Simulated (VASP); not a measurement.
# Li7NbO6 (R3) in VASP: notebook, part 2 of 2

VASP 6.6.1. The steps go on from the part before.

### 3 Single point, PBEsol

This run uses another cell than the first one, of 9.14 Å³/atom.

Input file INCAR:

```
SYSTEM = Li7NbO6
ALGO = Normal
EDIFF = 1E-6
ENCUT = 520
GGA = PS
ISIF = 2
ISMEAR = 0
LASPH = .TRUE.
LCHARG = .FALSE.
LREAL = .FALSE.
LWAVE = .FALSE.
NBANDS = 48
NELM = 100
PREC = Accurate
SIGMA = 0.02
```

Input file KPOINTS:

```
k-points
0
G
  6 6 6
  0 0 0
```

Input file POSCAR:

```
Li7NbO6
1.0
    2.7605380683      1.5937973969      4.8452165858
   -2.7605380683      1.5937973969      4.8452165858
    0.0000000000     -3.1875947937      4.8452165859
Li Nb O
7 1 6
Direct
    0.4962118484      0.7257370654      0.1215813952
    0.2326204804      0.9311499543      0.4901539834
    0.9311499543      0.4901539834      0.2326204804
    0.6531878268      0.6531878268      0.6531878268
    0.1215813952      0.4962118484      0.7257370654
    0.7257370654      0.1215813952      0.4962118484
    0.4901539834      0.2326204804      0.9311499543
    0.0007873428      0.0007873428      0.0007873428
    0.6403834970      0.8834855322      0.2318795319
    0.0709599396      0.7966508558      0.3761287468
    0.7966508558      0.3761287468      0.0709599396
    0.2318795319      0.6403834970      0.8834855322
    0.8834855322      0.2318795319      0.6403834970
    0.3761287468      0.0709599396      0.7966508558
```

Potentials or basis: VASP PAW PBE potentials, release 64 (Li_sv, Nb_sv, O).

Run with:

```console
cat potpaw_PBE.64/Li_sv/POTCAR potpaw_PBE.64/Nb_sv/POTCAR potpaw_PBE.64/O/POTCAR > POTCAR
mpirun -np 1 vasp_std > vasp.out
```

OUTCAR:

```text
SYSTEM = Li7NbO6
   EDIFF = 1E-6
   ENCUT = 520
   GGA = PS
   ISIF = 2
   ISMEAR = 0
   LASPH = .TRUE.
   LREAL = .FALSE.
   NELM = 100
   PREC = Accurate

 ion  position               nearest neighbor table
   1  0.496  0.726  0.122-  11 1.86  14 1.96  10 2.00   9 2.00   2 2.35   3 2.39   7 2.50   4 2.55
                             8 2.69
   2  0.233  0.931  0.490-  13 1.94   9 1.94  12 1.96  10 1.99   1 2.35   5 2.39   4 2.45   6 2.50
                             8 2.66
   3  0.931  0.490  0.233-  12 1.94  13 1.94   9 1.96  11 1.99   6 2.35   1 2.39   4 2.45   5 2.50
                             8 2.66
   4  0.653  0.653  0.653-  13 2.07  12 2.07   9 2.07   2 2.45   7 2.45   3 2.45   6 2.55   5 2.55
                             1 2.55
   5  0.122  0.496  0.726-  10 1.86  11 1.96  14 2.00  12 2.00   7 2.35   2 2.39   3 2.50   4 2.55
                             8 2.69
   6  0.726  0.122  0.496-  14 1.86  10 1.96  11 2.00  13 2.00   3 2.35   7 2.39   2 2.50   4 2.55
                             8 2.69
   7  0.490  0.233  0.931-   9 1.94  12 1.94  13 1.96  14 1.99   5 2.35   6 2.39   4 2.45   1 2.50
                             8 2.66
   8  0.001  0.001  0.001-  11 1.98  14 1.98  10 1.98  12 2.03   9 2.03  13 2.03   7 2.66   3 2.66
                             2 2.66   1 2.69   5 2.69   6 2.69
   9  0.640  0.883  0.232-   7 1.94   2 1.94   3 1.96   1 2.00   8 2.03   4 2.07
  10  0.071  0.797  0.376-   5 1.86   6 1.96   8 1.98   2 1.99   1 2.00
  11  0.797  0.376  0.071-   1 1.86   5 1.96   8 1.98   3 1.99   6 2.00
  12  0.232  0.640  0.883-   3 1.94   7 1.94   2 1.96   5 2.00   8 2.03   4 2.07
  13  0.883  0.232  0.640-   2 1.94   3 1.94   7 1.96   6 2.00   8 2.03   4 2.07
  14  0.376  0.071  0.797-   6 1.86   1 1.96   8 1.98   7 1.99   5 2.00

  LATTYP: Found a trigonal (rhomboedric) cell.
 ALAT       =     5.7997314017
 COS(alpha) =     0.5468920158

  Lattice vectors:

 A1 = (   2.7605380683,   1.5937973969,   4.8452165858)
 A2 = (  -2.7605380683,   1.5937973969,   4.8452165858)
 A3 = (   0.0000000000,  -3.1875947937,   4.8452165859)

Analysis of symmetry for initial positions (statically):
=====================================================================
 Subroutine PRICEL returns:
 Original cell was already a primitive cell.

[... 188 lines left out ...]
  ext. energy  EPLUGINS =         0.00000000
  ---------------------------------------------------
  free energy    TOTEN  =       -86.67429217 eV

  energy without entropy =      -86.67429217  energy(sigma->0) =      -86.67429217

 E-fermi :   2.4294     XC(G=0): -10.2791

 val. band max:        2.2149966515   @ k =   0.0000   0.0000   0.0000
 cond. band min:       6.0225374517   @ k =   0.5000   0.0000   0.0000
 fundamental gap:      3.8075408002
 Fermi energy:         2.4294305951

 k-point     1 :       0.0000    0.0000    0.0000
  band No.  band energies     occupation
      1     -51.9258      2.00000
      2     -40.2636      2.00000
      3     -39.9051      2.00000
      4     -39.8546      2.00000
      5     -39.8546      2.00000
      6     -39.7218      2.00000
[... 1189 lines left out ...]
     46      12.5914      0.00000
     47      13.3362      0.00000

 [... further k-points ...]

 [bands above 47 left out]

------------------------ aborting loop because EDIFF is reached ----------------------------------------

  FORCE on cell =-STRESS in cart. coord.  units (eV):
  Direction    XX          YY          ZZ          XY          YZ          ZX
  --------------------------------------------------------------------------------------
  -------------------------------------------------------------------------------------
  Total        0.1335213      0.1335213      0.0223861      0.0000000     -0.0000000      0.0000000
  in kB        1.6725145      1.6725145      0.2804129      0.0000004     -0.0000000      0.0000000
  external PRESSURE =       1.2084806 kB  Pullay stress =       0.0000000 kB

 VOLUME and BASIS-vectors are now :
 -----------------------------------------------------------------------------
  energy-cutoff  :      520.00
  volume of cell :      127.91
      direct lattice vectors                 reciprocal lattice vectors
     2.760538068  1.593797397  4.845216586     0.181124110  0.104572054  0.068796374
    -2.760538068  1.593797397  4.845216586    -0.181124110  0.104572054  0.068796374
     0.000000000 -3.187594794  4.845216586     0.000000000 -0.209144107  0.068796374

 POSITION                                       TOTAL-FORCE (eV/Angst)
 -----------------------------------------------------------------------------------
     -0.63361      1.55999      6.50970        -0.002688     -0.005747     -0.001725
     -1.92832      0.29240      8.01362         0.001747      0.016929      0.001146
      1.21739      1.52377      8.01362         0.013787     -0.009978      0.001146
      0.00000      0.00000      9.49451         0.000000      0.000000      0.012040
     -1.03418     -1.32872      6.50970         0.006321      0.000545     -0.001725
      1.66779     -0.23127      6.50970        -0.003633      0.005201     -0.001725
      0.71093     -1.81617      8.01362        -0.015534     -0.006951      0.001146
      0.00000      0.00000      0.01144         0.000000      0.000000      0.001479
     -0.67109      1.68960      8.50698         0.008177      0.011140      0.024310
     -2.00330      0.18385      6.02619        -0.011646      0.020479     -0.028238
      1.16087      1.64298      6.02619         0.023558     -0.000153     -0.028238
     -1.12769     -1.42598      8.50698        -0.013736      0.001512      0.024310
      1.79878     -0.26362      8.50698         0.005559     -0.012652      0.024310
      0.84243     -1.82683      6.02619        -0.011912     -0.020325     -0.028238
 -----------------------------------------------------------------------------------
    total drift:                               -0.000000      0.000000     -0.000445

  FREE ENERGIE OF THE ION-ELECTRON SYSTEM (eV)
  ---------------------------------------------------
  free  energy   TOTEN  =       -86.6742921665 eV

  energy  without entropy=      -86.6742921665  energy(sigma->0) =      -86.67429217
```

OSZICAR:

```text
N       E                     dE             d eps       ncg     rms          rms(c)
DAV:   1     0.686270708853E+03    0.68627E+03   -0.34523E+04  3848   0.161E+03
DAV:   2    -0.234890511600E+02   -0.70976E+03   -0.67408E+03  4472   0.492E+02
DAV:   3    -0.925287713843E+02   -0.69040E+02   -0.68411E+02  5376   0.136E+02
DAV:   4    -0.101005015011E+03   -0.84762E+01   -0.84068E+01  7024   0.447E+01
DAV:   5    -0.101580105251E+03   -0.57509E+00   -0.57489E+00  5488   0.871E+00    0.223E+01
DAV:   6    -0.865812116576E+02    0.14999E+02   -0.54046E+01  5440   0.394E+01    0.777E+00
DAV:   7    -0.867097737771E+02   -0.12856E+00   -0.67330E+00  5792   0.112E+01    0.480E+00
DAV:   8    -0.866670404439E+02    0.42733E-01   -0.66327E-01  5864   0.483E+00    0.130E+00
DAV:   9    -0.866685404066E+02   -0.15000E-02   -0.81703E-02  5888   0.161E+00    0.583E-01
DAV:  10    -0.866732633190E+02   -0.47229E-02   -0.27051E-02  5808   0.771E-01    0.154E-01
DAV:  11    -0.866740032109E+02   -0.73989E-03   -0.39697E-03  5776   0.298E-01    0.786E-02
DAV:  12    -0.866742560378E+02   -0.25283E-03   -0.45219E-04  5400   0.134E-01    0.316E-02
DAV:  13    -0.866742904658E+02   -0.34428E-04   -0.80901E-05  5616   0.460E-02    0.134E-02
DAV:  14    -0.866742924014E+02   -0.19357E-05   -0.13722E-05  5752   0.220E-02    0.703E-03
DAV:  15    -0.866742921665E+02    0.23493E-06   -0.16055E-06  3728   0.117E-02
   1 F= -.86674292E+02 E0= -.86674292E+02  d E =-.621971E-54
```

Wall time 12 min (1 thread of AMD EPYC 7R43 (Zen 3), shared host); peak memory 0.38 GiB.

Results:

```
Free energy            : -86.6743 eV
Largest force          : 0.037 eV/Å
Band gap on the k mesh : 3.81 eV (least direct gap 4.05 eV)
```

Forces on the atoms (eV/Å):
```
Li  -0.003 -0.006 -0.002
Li   0.002  0.017  0.001
Li   0.014 -0.010  0.001
Li   0.000  0.000  0.012
Li   0.006  0.001 -0.002
Li  -0.004  0.005 -0.002
Li  -0.016 -0.007  0.001
Nb   0.000  0.000  0.001
O    0.008  0.011  0.024
O   -0.012  0.020 -0.028
O    0.024  0.000 -0.028
O   -0.014  0.002  0.024
O    0.006 -0.013  0.024
O   -0.012 -0.020 -0.028
```

Caveat: the cutoff is under 1.25 times the usual one of these potentials, so pressure, stress and relaxed cells hold a basis-set (Pulay) error; the PAW data sets were made with another functional, which shifts forces and pressure a little. A k mesh can miss the band edges.

### 4 Single point, PBEsol (9.41 Å³/atom)

This run uses another cell than the first one, of 9.41 Å³/atom.

Input file INCAR:

```
  PREC = Accurate
  ENCUT = 520
  EDIFF = 1E-6
  ISMEAR = 0
  SIGMA = 0.02
  LREAL = False
  LASPH = True
  NELM = 100
  ALGO = Normal
  ISIF = 2
  LWAVE = False
  LCHARG = False
  GGA = PS
  NBANDS = 48
```

Input file KPOINTS:

```
Automatic mesh
0
Gamma
  6 6 6
```

Input file POSCAR:

```
Li7NbO6
1.0
    2.7892877493      1.6103960329      4.8882258371
   -2.7892877493      1.6103960329      4.8882258371
    0.0000000000     -3.2207920657      4.8882258371
Li Nb O
7 1 6
Direct
    0.4976257011      0.7252998526      0.1197761844
    0.2319903202      0.9317193696      0.4909387888
    0.9317193696      0.4909387888      0.2319903202
    0.6514108174      0.6514108174      0.6514108174
    0.1197761844      0.4976257011      0.7252998526
    0.7252998526      0.1197761844      0.4976257011
    0.4909387888      0.2319903202      0.9317193696
    0.0012777299      0.0012777299      0.0012777299
    0.6432581604      0.8832777393      0.2305980013
    0.0714663224      0.7986589235      0.3736200892
    0.7986589235      0.3736200892      0.0714663224
    0.2305980013      0.6432581604      0.8832777393
    0.8832777393      0.2305980013      0.6432581604
    0.3736200892      0.0714663224      0.7986589235
```

Potentials or basis: VASP PAW PBE potentials, release 64 (Li_sv, Nb_sv, O).

Run with:

```console
cat potpaw_PBE.64/Li_sv/POTCAR potpaw_PBE.64/Nb_sv/POTCAR potpaw_PBE.64/O/POTCAR > POTCAR
mpirun -np 1 vasp_std > vasp.out
```

OUTCAR:

```text
PREC = Accurate
   ENCUT = 520
   EDIFF = 1E-6
   ISMEAR = 0
   LREAL = False
   LASPH = True
   NELM = 100
   ISIF = 2
   GGA = PS

 ion  position               nearest neighbor table
   1  0.498  0.725  0.120-  11 1.89  14 1.97  10 2.02   9 2.03   2 2.39   3 2.41   7 2.52   4 2.59
                             8 2.72
   2  0.232  0.932  0.491-  13 1.96  12 1.97   9 1.98  10 2.01   1 2.39   5 2.41   4 2.46   6 2.52
                             8 2.69
   3  0.932  0.491  0.232-  12 1.96   9 1.97  13 1.98  11 2.01   6 2.39   1 2.41   4 2.46   5 2.52
                             8 2.69
   4  0.651  0.651  0.651-   9 2.08  12 2.08  13 2.08   3 2.46   7 2.46   2 2.46   1 2.59   6 2.59
[... 1450 lines left out ...]
      direct lattice vectors                 reciprocal lattice vectors
     2.789287749  1.610396033  4.888225837     0.179257232  0.103494211  0.068191067
    -2.789287749  1.610396033  4.888225837    -0.179257232  0.103494211  0.068191067
     0.000000000 -3.220792066  4.888225837     0.000000000 -0.206988422  0.068191067

 POSITION                                       TOTAL-FORCE (eV/Angst)
 -----------------------------------------------------------------------------------
     -0.63505      1.58362      6.56343        -0.001597     -0.008129     -0.000938
     -1.95175      0.29282      8.08830         0.001792      0.016695      0.001076
      1.22946      1.54385      8.08830         0.013562     -0.009899      0.001076
      0.00000      0.00000      9.55273        -0.000000      0.000000      0.009873
     -1.05393     -1.34178      6.56343         0.007839      0.002681     -0.000938
      1.68898     -0.24184      6.56343        -0.006242      0.005448     -0.000938
      0.72228     -1.83667      8.08830        -0.015354     -0.006795      0.001076
      0.00000      0.00000      0.01874        -0.000000     -0.000000     -0.000264
     -0.66948      1.71562      8.58927         0.007203      0.008227      0.019064
     -2.02835      0.19789      6.07971        -0.007250      0.017823     -0.022405
      1.18556      1.65766      6.07971         0.019061     -0.002633     -0.022405
     -1.15103     -1.43760      8.58927        -0.010726      0.002124      0.019064
      1.82051     -0.27802      8.58927         0.003524     -0.010351      0.019064
      0.84279     -1.85555      6.07971        -0.011810     -0.015191     -0.022405
 -----------------------------------------------------------------------------------
    total drift:                               -0.000000     -0.000000      0.000236

  FREE ENERGIE OF THE ION-ELECTRON SYSTEM (eV)
  ---------------------------------------------------
  free  energy   TOTEN  =       -86.6525177026 eV

  energy  without entropy=      -86.6525177026  energy(sigma->0) =      -86.65251770
```

stdout:

```text
POSCAR found type information on POSCAR LiNbO
 POSCAR found :  3 types and      14 ions
 scaLAPACK will be used
 -----------------------------------------------------------------------------
|                                                                             |
|                                                                             |
|     You enforced a specific xc type in the INCAR file but a different       |
|     I HOPE YOU KNOW WHAT YOU ARE DOING!                                     |
|                                                                             |
 -----------------------------------------------------------------------------

 LDA part: xc-table for (Slater+PW92), standard interpolation
 POSCAR, INCAR and KPOINTS ok, starting setup
 FFT: planning ... GRIDC
 FFT: planning ... GRID_SOFT
 FFT: planning ... GRID
 WAVECAR not read
 entering main loop
```

Wall time 11 min (1 thread of AMD EPYC 7R43 (Zen 3), shared host); peak memory 0.38 GiB.

Results:

```yaml
Free_energy: -86.6525 eV
Largest_force: 0.030 eV/Å
Band_gap_on_the_k_mesh: 3.78 eV (least direct gap 4.00 eV)
```

Forces on the atoms (eV/Å):
```
Li  -0.002 -0.008 -0.001
Li   0.002  0.017  0.001
Li   0.014 -0.010  0.001
Li   0.000  0.000  0.010
Li   0.008  0.003 -0.001
Li  -0.006  0.005 -0.001
Li  -0.015 -0.007  0.001
Nb   0.000  0.000  0.000
O    0.007  0.008  0.019
O   -0.007  0.018 -0.022
O    0.019 -0.003 -0.022
O   -0.011  0.002  0.019
O    0.004 -0.010  0.019
O   -0.012 -0.015 -0.022
```

Levels at points of the mesh, in eV from the valence-band top:
| k point | band 31 | band 32 | band 33 | band 34 | band 35 | band 36 | band 37 | band 38 | band 39 | band 40 |
| --- | --- | --- | --- | --- | --- | --- | --- | --- | --- | --- |
| (0.00, 0.00, 0.00) | -0.38 | -0.38 | -0.24 | -0.24 | 0.00 | 4.01 | 4.12 | 4.12 | 5.57 | 7.80 |
| (0.50, 0.00, 0.00) | -0.56 | -0.47 | -0.35 | -0.29 | -0.26 | 3.78 | 4.07 | 4.28 | 6.52 | 6.73 |
| (0.50, 0.50, 0.00) | -0.71 | -0.50 | -0.41 | -0.27 | -0.23 | 3.83 | 3.97 | 4.41 | 6.54 | 7.03 |
| (0.50, 0.50, 0.50) | -1.00 | -0.41 | -0.41 | -0.22 | -0.22 | 4.23 | 4.25 | 4.25 | 7.04 | 7.43 |

Caveat: the cutoff is under 1.25 times the usual one of these potentials, so pressure, stress and relaxed cells hold a basis-set (Pulay) error; the PAW data sets were made with another functional, which shifts forces and pressure a little. A k mesh can miss the band edges.

### 5 Summary

```csv
cell,gap on the mesh (eV),largest force (eV/Å)
"a = 5.744 Å, angles 56.8°, 14 atoms, atomic positions A",3.84,0.04
"a = 5.800 Å, angles 56.8°, 14 atoms, atomic positions B",3.81,0.04
"a = 5.854 Å, angles 56.9°, 14 atoms, atomic positions C",3.78,0.03
```

Alike in all rows: task single point; level PBEsol; potentials or basis VASP PAW PBE potentials, release 64 (Li_sv, Nb_sv, O); no spin polarisation; k mesh 6 × 6 × 6; cutoff (eV) 520; smearing gaussian 0.02 eV.

Caveats: the cutoff is under 1.25 times the usual one of these potentials, so pressure, stress and relaxed cells hold a basis-set (Pulay) error; the PAW data sets were made with another functional, which shifts forces and pressure a little.

Absolute energies hang on the potentials; compare differences alone.
